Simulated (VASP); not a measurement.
Set up this calculation in VASP 6.6.1, as the native input.

| Property | Result |
| --- | --- |
| Task | single point |
| Functional | PBE |
| Potentials or basis | VASP PAW PBE potentials, release 64 (C, H, Cl) |
| Cutoff | 520 eV |
| k mesh | 1 × 1 × 1 |
| Occupations | fermi-dirac, width 0.05 eV |
| Spin | no spin polarisation |
| Dipole correction | no |
| Further INCAR settings | LREAL = Auto; ALGO = Normal; EDIFF = 1e-06; NBANDS = 70 |

The structure of H7C2Cl lies in POSCAR:

```
H7C2Cl
1.0
    8.8022720000      0.0000000000      0.0000000000
    0.0000000000      8.8022720000      0.0000000000
    0.0000000000      0.0000000000      8.8022720000
C H Cl
8 28 4
Direct
    0.5169460794      0.9641488016      0.2060945174
    0.5392130577      0.2273163111      0.8761828764
    0.1559938161      0.4813984389      0.8318420517
    0.5085391590      0.7040341403      0.7251877697
    1.0171351215      0.8204813485      0.5138105253
    0.3459788564      0.5024157399      0.3424343170
    0.1156405982      0.0118378528      0.8829538556
    0.0458290769      0.2396199527      0.3140211982
    0.6283036925      0.9237728623      0.1520630128
    0.4392729513      1.0131702360      0.1208438003
    0.5362251928      1.0544323102      0.2976958676
    0.4489409098      0.8634361674      0.2533891250
    0.6146026844      0.2850968477      0.7986574375
    0.5915290961      0.2505035064      0.9882334924
    0.5517666348      0.1034846458      0.8692187653
    0.4220274038      0.2376545510      0.8742174748
    0.1263196593      0.3670302395      0.8110065220
    0.0548267538      0.5398151750      0.8748536741
    0.1932001192      0.5352481723      0.7253468195
    0.2535140927      0.4927023387      0.9211939826
    0.4458053557      0.8041673786      0.6938663109
    0.5352481723      0.6614315031      0.6129667431
    0.4404317431      0.6213054993      0.7941585991
    0.6058663036      0.7330039335      0.7890690040
    0.9512544034      0.9127870622      0.4698786859
    1.0601581046      0.8712182491      0.6197604437
    1.0958193521      0.7756747349      0.4272306059
    0.2985479204      0.6204534466      0.3277562884
    0.3132486703      0.4372621069      0.2433235419
    0.3091928993      0.4610400587      0.4496339127
    0.1300118878      0.0859778021      0.9837914575
    0.0518956924     -0.0903289514      0.9142071502
    0.2207839067     -0.0266181277      0.8272977704
    0.0511004432      0.3103971338      0.4169150874
    0.1532558867      0.1567095404      0.3272336960
    0.0554629532      0.2980934922      0.2061626816
    0.8861121310      0.6655213563      0.5715456191
    0.5508123357      0.5007343559      0.3326186694
    0.0098042869      0.1277738293      0.7486930647
   -0.1278647149      0.1385210546      0.3162706174
```

The input as run:

INCAR

```
SYSTEM = H7C2Cl
PREC = Accurate
ENCUT = 520
EDIFF = 1E-6
ISMEAR = -1
SIGMA = 0.05
LREAL = Auto
LASPH = .True.
NELM = 100
ALGO = Normal
ISIF = 2
LWAVE = .False.
LCHARG = .True.
GGA = PE
LELF = .True.
LVHAR = .True.
NBANDS = 70
```

KPOINTS

```
Automatic mesh
0
Gamma
  1 1 1
  0 0 0
```

Potentials or basis: VASP PAW PBE potentials, release 64 (C, H, Cl).

Command:

```console
$ cat potpaw_PBE.64/C/POTCAR potpaw_PBE.64/H/POTCAR potpaw_PBE.64/Cl/POTCAR > POTCAR
$ mpirun -np 1 vasp_gam > vasp.out
```

It gave:

```yaml
Pressure: -0.3 GPa
Largest_force: 3.346 eV/Å
Band_gap_on_the_k_mesh: 5.05 eV
```

Caveat: the k points lie up to 0.71 Å⁻¹ apart.

Wall time 62 s on 1 thread of AMD EPYC 9R45 96-Core Processor (Zen 5), on a shared host, peak memory 0.64 GiB.
